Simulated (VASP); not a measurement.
Input of a VASP 6.6.1 run:

The input INCAR:

```
ALGO = Normal
EDIFF = 1E-6
ENCUT = 500
GGA = PS
GGA_COMPAT = False
ISIF = 2
ISMEAR = 0
LASPH = True
LCHARG = False
LREAL = False
LWAVE = False
NBANDS = 16
NELM = 120
PREC = Accurate
SIGMA = 0.1
```

Contents of KPOINTS:

```
k-points
0
Gamma
  9 9 9
```

File POSCAR:

```
InSb
1.0
   -0.0347731745      3.2578117849      3.2578117849
    3.2578117849     -0.0347731745      3.2578117849
    3.2578117849      3.2578117849     -0.0347731745
In Sb
1 1
Direct
   -0.0009039423     -0.0009039423     -0.0009039423
    0.2509039423      0.2509039423      0.2509039423
```

Potentials or basis: VASP PAW PBE potentials, release 64 (In_d, Sb).

Launch:

```bash
$ cat potpaw_PBE.64/In_d/POTCAR potpaw_PBE.64/Sb/POTCAR > POTCAR
$ mpirun -np 1 vasp_std > vasp.out
```

Task: What does it give for the pressure?

Result: -0.6 GPa.

Task: Predict the band gap on the k mesh.

Result: 0.11 eV.

Stress tensor (GPa, compression positive):
```
-0.57  0.28  0.28
 0.28 -0.57  0.28
 0.28  0.28 -0.57
```

Caveat: the cell differs from its parent crystal (strained cell); semilocal functionals underestimate gaps, and a narrow one can read as zero; the PAW data sets were made with another functional, which shifts forces and pressure a little; spin-orbit coupling is left out, which moves the levels of the heavy elements. A k mesh can miss the band edges.

Time and hardware: the PBEsol single point behind this (2 atoms in its input) took 2 min (wall time) on one MPI rank of Intel Xeon (Emerald Rapids). The host was shared with other jobs.
